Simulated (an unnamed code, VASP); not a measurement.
## Two plane-wave programs on P

```xyz
3
Lattice="4.3195 0.0000 0.0000 -2.1598 3.7408 0.0000 0.0000 0.0000 2.4435" Properties=species:S:1:pos:R:3 pbc="T T T"
P     0.0000    0.0000    0.0000
P     0.0000    2.4939    1.2218
P     2.1598    1.2469    1.2218
```

Alike in both runs: task single point; functional LDA; k mesh 9 × 9 × 14; occupations fermi-dirac, width 0.1 eV; no spin polarisation.

```csv
,VASP,unnamed code
version,VASP 6.6.1,unnamed code
potentials or method,"VASP PAW LDA potentials, release 64 (P), cutoff 520 eV","plane waves (420 eV) with PAW, scalar-relativistic"
valence electrons in the cell,15,15
```

The unnamed code gave:

```
pressure (GPa)                                                : 4.9
traceless stress, the component that is largest in VASP (GPa) : 0.91
```

Q: What did VASP give for the same quantities?

A: Pressure (GPa): 4.7; traceless stress, the component that is largest in VASP (GPa): 0.88.

LDA's correlation is that of Perdew and Zunger in VASP and of Perdew and Wang (1992) in the unnamed code.

Run times:

- unnamed code: 0.96 s of wall time on 2 threads of an Intel Xeon 6975P-C (Granite Rapids).

Each run was timed once on a shared host, so it is rough. A time includes anything else that the run computed. The unnamed code was a development build. These times show the scale of the cost.
